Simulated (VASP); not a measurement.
# MgAl15N15 (a cell with a defect) in VASP: a series of runs, part 2 of 2

VASP 6.6.1.

## 5. Single point, PBE

INCAR reads:

```
PREC     = Accurate       # precision mode
ENCUT    = 520            # plane-wave cutoff, eV
EDIFF    = 1E-6           # SCF threshold, eV
ISMEAR   = -1             # smearing method
SIGMA    = 0.01           # smearing width, eV
LREAL    = Auto         
LASPH    = True           # aspherical terms in the spheres
NELM     = 120            # most SCF steps
ALGO     = Normal         # electronic algorithm
ISIF     = 2              # what is computed and relaxed
LWAVE    = False          # write WAVECAR
LCHARG   = False          # write CHGCAR
GGA      = PE             # functional
NBANDS   = 82             # bands
GGA_COMPAT= False
```

KPOINTS reads:

```
regular mesh
0
Gamma
  1 1 1
```

POSCAR reads:

```
MgAl15N15
1.0
    6.2595139100      0.0000000600      0.0000000000
   -3.1297570100      5.4208980300      0.0000000000
    0.0000000000      0.0000000000     10.0348065900
Al Mg N
15 1 15
Direct
    0.3318807874      0.1661938622      0.2372646626
    0.3574799173      0.1443688803      0.7481619035
    0.1720960612      0.3275282029      1.0015166620
    0.3346444257      0.6836643965      0.2447873786
    0.1581179490      0.8521612037      0.5067100152
    0.3449871584      0.6459057079      0.7472591457
    0.1680037607      0.8264816946      0.9918723306
    0.8136167998      0.1641423517      0.2452915238
    0.6422407635      0.3424642838      0.5100399249
    0.8512868033      0.1551857172      0.7514148810
    0.6729000582      0.3323888311      0.9917657018
    0.8295182839      0.6693021950      0.2467154676
    0.6547627693      0.8449306619      0.4940015491
    0.8430395552      0.6596901343      0.7516777660
    0.6710364154      0.8275916527      0.9982164489
    0.1455625906      0.3508234209      0.4526969164
    0.1611927847      0.3366045589      0.2027482026
    0.3380271529      0.1611910010      0.9394704238
    0.2656567281      0.2602454383      0.6042485170
    0.3351544193      0.7160852240      0.4305422293
    0.1619129813      0.8376374108      0.1822319129
    0.3357411375      0.6537195425      0.9428525518
    0.1711617881      0.8035897310      0.7011352872
    0.7797157397      0.1647381943      0.4318866498
    0.6603484131      0.3373357975      0.1822291226
    0.8450935830      0.1633526298      0.9451545393
    0.6998319322      0.3307025788      0.7050180725
    0.8243765177      0.6758809943      0.4417684547
    0.6642719414      0.8343460687      0.1872615066
    0.8365292607      0.6645188546      0.9405907244
    0.6761933029      0.8281535522      0.6926554027
```

Launch:

```console
cat potpaw_PBE.64/Al/POTCAR potpaw_PBE.64/Mg/POTCAR potpaw_PBE.64/N/POTCAR > POTCAR
mpirun -np 1 vasp_gam > vasp.out
```

Wall time 79 s (1 thread of Intel Xeon Platinum 8259CL at 2.50GHz (Skylake/Cascade Lake), shared host); peak memory 0.41 GiB.

It converged, with:

```yaml
Free_energy: -211.9102 eV
Pressure: 3.1 GPa
Largest_force: 0.045 eV/Å
Band_gap_on_the_k_mesh: 2.05 eV
```

Forces on the atoms (eV/Å):
```
Al  -0.004  0.000  0.013
Al  -0.002 -0.018  0.016
Al  -0.005  0.003 -0.004
Al   0.009 -0.005  0.010
Al   0.002 -0.012 -0.011
Al   0.011 -0.017 -0.006
Al   0.003 -0.003  0.009
Al   0.006 -0.006  0.004
Al  -0.003 -0.004 -0.007
Al   0.012 -0.002  0.006
Al   0.004  0.002  0.005
Al   0.002 -0.001  0.000
Al  -0.001 -0.005  0.009
Al  -0.013  0.005  0.008
Al  -0.001  0.001 -0.004
Mg  -0.020 -0.002 -0.002
N   -0.001  0.002 -0.005
N    0.003 -0.003 -0.007
N    0.027  0.020  0.030
N    0.002 -0.006 -0.017
N   -0.003 -0.005  0.000
N    0.000  0.006  0.001
N   -0.019  0.021 -0.020
N    0.003  0.005 -0.015
N    0.000  0.008  0.000
N   -0.004 -0.003  0.002
N   -0.016  0.007 -0.015
N   -0.003  0.009 -0.001
N   -0.002  0.004  0.005
N   -0.003  0.002  0.003
N    0.018 -0.005 -0.010
```

Stress tensor (GPa, compression positive):
```
 5.83  1.01  4.38
 1.01  6.97 -2.35
 4.38 -2.35 -3.52
```

Levels at points of the mesh, in eV from the valence-band top:
| k point | band 58 | band 59 | band 60 | band 61 | band 62 | band 63 | band 64 | band 65 |
| --- | --- | --- | --- | --- | --- | --- | --- | --- |
| (0.00, 0.00, 0.00) | -0.66 | -0.55 | -0.08 | 0.00 | 2.05 | 3.63 | 3.88 | 3.98 |

Caveat: the k points lie up to 1.16 Å⁻¹ apart.

## 6. Single point, PBE

INCAR reads:

```
SYSTEM = MgAl15N15
  ALGO = Normal
  EDIFF = 1E-6
  ENCUT = 520
  GGA = PE
  GGA_COMPAT = .FALSE.
  ISIF = 2
  ISMEAR = -1
  LASPH = .TRUE.
  LCHARG = .FALSE.
  LREAL = Auto
  LWAVE = .FALSE.
  NBANDS = 82
  NELM = 120
  PREC = Accurate
  SIGMA = 0.01
```

KPOINTS reads:

```
k-points
0
G
  1 1 1
  0 0 0
```

POSCAR reads:

```
MgAl15N15
1.0
    6.2595139100      0.0000000600      0.0000000000
   -3.1297570100      5.4208980300      0.0000000000
    0.0000000000      0.0000000000     10.0348065900
Al Mg N
15 1 15
Direct
    0.3321129624      0.1674538010      0.2198294487
    0.3402564793      0.1604767282      0.7290987559
    0.1699669156      0.3298560460      0.9971348137
    0.3343922426      0.6786631956      0.2461919896
    0.1617295895      0.8411993668      0.5076620017
    0.3390631921      0.6580145872      0.7548065757
    0.1673445819      0.8314705359      0.9902540633
    0.8206391961      0.1652794326      0.2462367339
    0.6602481799      0.3396994281      0.5081285777
    0.8419388853      0.1611314112      0.7554677743
    0.6684214600      0.3328697478      0.9902563553
    0.8309925754      0.6688546676      0.2478269987
    0.6585619813      0.8416710544      0.4924461628
    0.8367742903      0.6643513547      0.7534173113
    0.6694662687      0.8302284852      1.0012964286
    0.1493425953      0.3504048555      0.4749045193
    0.1638487511      0.3355338876      0.1976240381
    0.3353349794      0.1645603690      0.9391080850
    0.3213123255      0.1810530239      0.5287536887
    0.3367546865      0.7052945764      0.4314475781
    0.1629814172      0.8364769020      0.1837936769
    0.3367279116      0.6614900262      0.9460762313
    0.1621811889      0.8092223772      0.7030487271
    0.7944038029      0.1634518759      0.4315799175
    0.6630321948      0.3369271936      0.1838273596
    0.8381744634      0.1631288663      0.9465739987
    0.6917026868      0.3386868649      0.7037346397
    0.8296377645      0.6716796608      0.4407009702
    0.6653743069      0.8342477455      0.1903861308
    0.8334969481      0.6668791647      0.9426408885
    0.6718114179      0.8290467621      0.6899841006
```

Potentials or basis: VASP PAW PBE potentials, release 64 (Al, Mg, N).

Launch:

```console
cat potpaw_PBE.64/Al/POTCAR potpaw_PBE.64/Mg/POTCAR potpaw_PBE.64/N/POTCAR > POTCAR
mpirun -np 1 vasp_gam > vasp.out
```

OUTCAR:

```text
SYSTEM = MgAl15N15
   EDIFF = 1E-6
   ENCUT = 520
   GGA = PE
   ISIF = 2
   ISMEAR = -1
   LASPH = .TRUE.
   LREAL = Auto
   NELM = 120
   PREC = Accurate

 ion  position               nearest neighbor table
   1  0.332  0.167  0.220-  25 1.83  21 1.83  17 1.84   3 2.84   7 2.94  11 2.94   8 3.08   4 3.08
                            12 3.14  12 3.14   4 3.20   8 3.21  16 3.24
   2  0.340  0.160  0.729-  23 1.92  27 1.92  19 2.02  18 2.11   9 2.82   5 2.82   6 3.13  10 3.13
                            14 3.14  14 3.14  10 3.15   6 3.15  11 3.17   7 3.17   3 3.26  16 3.28
   3  0.170  0.330  0.997-  26 1.87  22 1.87  18 1.88  17 2.01   1 2.84  10 3.01   6 3.01  11 3.11
                             7 3.11  15 3.13  15 3.13   4 3.13   8 3.14   7 3.15  11 3.15   2 3.26
   4  0.334  0.679  0.246-  20 1.87  29 1.88  21 1.89  17 1.92  16 2.91  13 3.03   8 3.04  15 3.06
                             1 3.08   7 3.10  12 3.12   3 3.13  12 3.14   5 3.19   1 3.20   8 3.21
   5  0.162  0.841  0.508-  20 1.85  19 1.86  28 1.92  23 1.97   2 2.82  14 3.03  16 3.05  13 3.11
                             9 3.12   9 3.14  13 3.15   6 3.16  12 3.16   4 3.19  16 3.24
   6  0.339  0.658  0.755-  23 1.85  31 1.92  22 1.92   3 3.01   7 3.01  15 3.05  14 3.10  10 3.11
                             2 3.13  10 3.15   2 3.15  13 3.15   5 3.16  14 3.16  16 3.27
   7  0.167  0.831  0.990-  30 1.87  18 1.88  22 1.89  21 1.94   1 2.94  14 2.98   6 3.01   4 3.10
[... 337 lines left out ...]
------------------------ aborting loop because EDIFF is reached ----------------------------------------

  FORCE on cell =-STRESS in cart. coord.  units (eV):
  Direction    XX          YY          ZZ          XY          YZ          ZX
  --------------------------------------------------------------------------------------
  -------------------------------------------------------------------------------------
  Total       15.2995823     16.8070871     -7.9458262      1.4882538     -1.8184843      3.1612167
  in kB       71.9895240     79.0828253    -37.3877034      7.0027192     -8.5565614     14.8745553
  external PRESSURE =      37.8948820 kB  Pullay stress =       0.0000000 kB

 VOLUME and BASIS-vectors are now :
 -----------------------------------------------------------------------------
  energy-cutoff  :      520.00
  volume of cell :      340.50
      direct lattice vectors                 reciprocal lattice vectors
     6.259513910  0.000000060  0.000000000     0.159756813  0.092235641  0.000000000
    -3.129757010  5.420898030  0.000000000    -0.000000002  0.184471279  0.000000000
     0.000000000  0.000000000 10.034806590     0.000000000  0.000000000  0.099653141

 POSITION                                       TOTAL-FORCE (eV/Angst)
 -----------------------------------------------------------------------------------
      1.55478      0.90775      2.20595         0.000771      0.002821     -0.176264
      1.62759      0.86993      7.31637        -0.155301      0.084245     -0.142294
      0.03154      1.78812     10.00605        -0.028309      0.018830     -0.008924
     -0.03092      3.67896      2.47049         0.005184     -0.008674      0.056606
     -1.62040      4.56006      5.09429         0.030843     -0.051754      0.023800
      0.06295      3.56703      7.57434        -0.084564      0.052937      0.105643
[... 23 lines left out ...]
      3.13012      3.61508      9.45922        -0.036828      0.020050      0.028067
      1.61050      4.49418      6.92386        -0.031122      0.004196      0.019189
 -----------------------------------------------------------------------------------
    total drift:                                0.009555     -0.014938      0.007831

  FREE ENERGIE OF THE ION-ELECTRON SYSTEM (eV)
  ---------------------------------------------------
  free  energy   TOTEN  =      -214.2741360238 eV

  energy  without entropy=     -214.2741360238  energy(sigma->0) =     -214.27413602
```

stdout:

```text
POSCAR found type information on POSCAR AlMgN
 POSCAR found :  3 types and      31 ions
 scaLAPACK will be used
 LDA part: xc-table for (Slater+PW92), standard interpolation
 POSCAR, INCAR and KPOINTS ok, starting setup
 FFT: planning ... GRIDC
 FFT: planning ... GRID_SOFT
 FFT: planning ... GRID
 WAVECAR not read
 entering main loop
```

Wall time 76 s (1 thread of Intel Xeon Platinum 8259CL at 2.50GHz (Skylake/Cascade Lake), shared host); peak memory 0.41 GiB.

What came out:

```
Free energy            : -214.2741 eV
Pressure               : 3.8 GPa
Largest force          : 0.992 eV/Å
Band gap on the k mesh : 3.13 eV
```

Forces in eV/Å, atoms in the order of the input:
```
Al   0.001  0.003 -0.176
Al  -0.155  0.084 -0.142
Al  -0.028  0.019 -0.009
Al   0.005 -0.009  0.057
Al   0.031 -0.052  0.024
Al  -0.085  0.053  0.106
Al  -0.037  0.031  0.025
Al   0.021  0.006  0.050
Al   0.084  0.011 -0.001
Al  -0.074  0.048  0.065
Al  -0.042  0.018  0.025
Al   0.013 -0.003  0.037
Al   0.023 -0.009 -0.007
Al  -0.036  0.016  0.036
Al  -0.021  0.015  0.075
Mg  -0.012  0.017  0.206
N   -0.003  0.007 -0.019
N   -0.035  0.024  0.055
N    0.573 -0.405 -0.701
N    0.020 -0.046  0.033
N   -0.012 -0.011  0.026
N   -0.035  0.045  0.035
N   -0.090  0.055  0.035
N    0.067  0.007  0.019
N    0.011  0.022  0.027
N   -0.053  0.009  0.021
N   -0.102  0.047  0.004
N    0.045 -0.031  0.015
N   -0.006  0.004  0.032
N   -0.037  0.020  0.028
N   -0.031  0.004  0.019
```

Stress tensor (GPa, compression positive):
```
 7.20  0.70  1.49
 0.70  7.91 -0.86
 1.49 -0.86 -3.74
```

Caveat: the k points lie up to 1.16 Å⁻¹ apart.

## 7. Summary

| cell | gap on the mesh (eV) | pressure (GPa) | largest force (eV/Å) |
| --- | --- | --- | --- |
| as given, atomic positions A | 3.75 | 2.3 | 0.02 |
| as given, atomic positions B | 3.40 | 1.6 | 2.92 |
| as given, atomic positions C | 2.05 | 3.1 | 0.04 |
| as given, atomic positions D | 3.13 | 3.8 | 0.99 |

Alike in all rows: task single point; level PBE; potentials or basis VASP PAW PBE potentials, release 64 (Al, Mg, N); no spin polarisation; k mesh 1 × 1 × 1; cutoff (eV) 520; smearing fermi-dirac 0.01 eV.

Caveats: all runs use coarse meshes.

Total energies depend on the potentials used, so only differences within one code and one set of settings carry meaning.
